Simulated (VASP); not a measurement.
**V3F: relaxation of cell and atoms with PBE**

V3F:

```
V F
1.0
     2.28800    1.32098    2.89567
    -2.28800    1.32098    2.89567
     0.00000   -2.64196    2.89567
V F
3 1
Direct
  0.25099 0.25099 0.25099
  0.74901 0.74901 0.74901
  0.50000 0.50000 0.50000
  0.00000 0.00000 0.00000
```

The cell was generated, and may not be a known phase.

```
Program                : VASP 6.6.1
Task                   : relaxation of cell and atoms
Functional             : PBE
Potentials or basis    : VASP PAW PBE potentials, release 64 (V_sv, F)
Cutoff                 : 600 eV
k mesh                 : 12 × 12 × 12
Occupations            : gaussian, width 0.1 eV
Spin                   : no spin polarisation
Dipole correction      : no
Further INCAR settings : ALGO = Normal; EDIFF = 1e-06; IBRION = 2; EDIFFG = -0.01; NSW = 100; ISIF = 3
```

- Relaxed volume: 13.13 Å³/atom
- Relaxed cell: a = 3.926 Å, b = 3.926 Å, c = 3.926 Å, α = 71.14°, β = 71.14°, γ = 71.14°
- Space group after relaxing (to 0.1 Å): R-3m (No. 166)
- Energy gained by relaxing: 0.4 meV/atom
- Ionic steps: 8
- Pressure after relaxing: 0.0 GPa
- Largest force after relaxing: 0.008 eV/Å
- Band gap on the k mesh: zero (bands 23 and 24 overlap by 0.42 eV)

Forces on the atoms (eV/Å):
```
V    0.000  0.000 -0.008
V    0.000  0.000  0.008
V    0.000  0.000  0.000
F    0.000  0.000  0.000
```

Stress tensor (GPa, compression positive):
```
 0.07  0.00  0.00
 0.00  0.07  0.00
 0.00  0.00 -0.08
```

Step by step:
| step | energy change (eV) | largest force (eV/Å) | pressure (GPa) | volume (Å³) |
| --- | --- | --- | --- | --- |
| 1 | 0.0000 | 0.0782 | 0.46 | 52.51 |
| 2 | -0.0008 | 0.0372 | -0.50 | 52.80 |
| 3 | -0.0009 | 0.0464 | -0.27 | 52.73 |
| 4 | -0.0013 | 0.0318 | -0.14 | 52.63 |
| 5 | -0.0015 | 0.0199 | 0.00 | 52.54 |
| 6 | -0.0015 | 0.0150 | 0.10 | 52.49 |
| 7 | -0.0015 | 0.0163 | 0.08 | 52.50 |
| 8 | -0.0015 | 0.0079 | 0.02 | 52.54 |

Final structure:
```cif
data_structure
_symmetry_space_group_name_H-M 'P 1'
_symmetry_Int_Tables_number 1
_cell_length_a 3.9257
_cell_length_b 3.9257
_cell_length_c 3.9257
_cell_angle_alpha 71.141
_cell_angle_beta 71.141
_cell_angle_gamma 71.141
_cell_volume 52.54
loop_
_atom_site_label
_atom_site_type_symbol
_atom_site_fract_x
_atom_site_fract_y
_atom_site_fract_z
_atom_site_occupancy
V1 V 0.24971 0.24971 0.24971 1
V2 V 0.75029 0.75029 0.75029 1
V3 V 0.50000 0.50000 0.50000 1
F1 F 0.00000 0.00000 0.00000 1
```

Levels at points of the mesh, in eV from the Fermi level:
```
           k point  band 19  band 20  band 21  band 22  band 23  band 24  band 25  band 26  band 27
(0.00, 0.00, 0.00)    -2.23    -0.91    -0.25    -0.25    -0.18    -0.18     1.31     1.44     1.44
(0.50, 0.00, 0.00)    -1.19    -0.95    -0.76    -0.52    -0.31     0.06     0.27     0.43     0.79
(0.50, 0.50, 0.00)    -1.07    -0.78    -0.74    -0.68    -0.57     0.85     0.89     1.32     1.86
(0.50, 0.50, 0.50)    -0.74    -0.68    -0.68    -0.16    -0.10     0.18     0.18     0.79     0.79
```

It took 9.3 min on 1 thread of Intel(R) Xeon(R) 6975P-C (Granite Rapids) (shared host), peak memory 0.4 GiB.

Caveat: the run has no spin polarisation. With open d or f shells a metallic result of PBE can be an artefact of self-interaction; +U or a hybrid may open a gap.
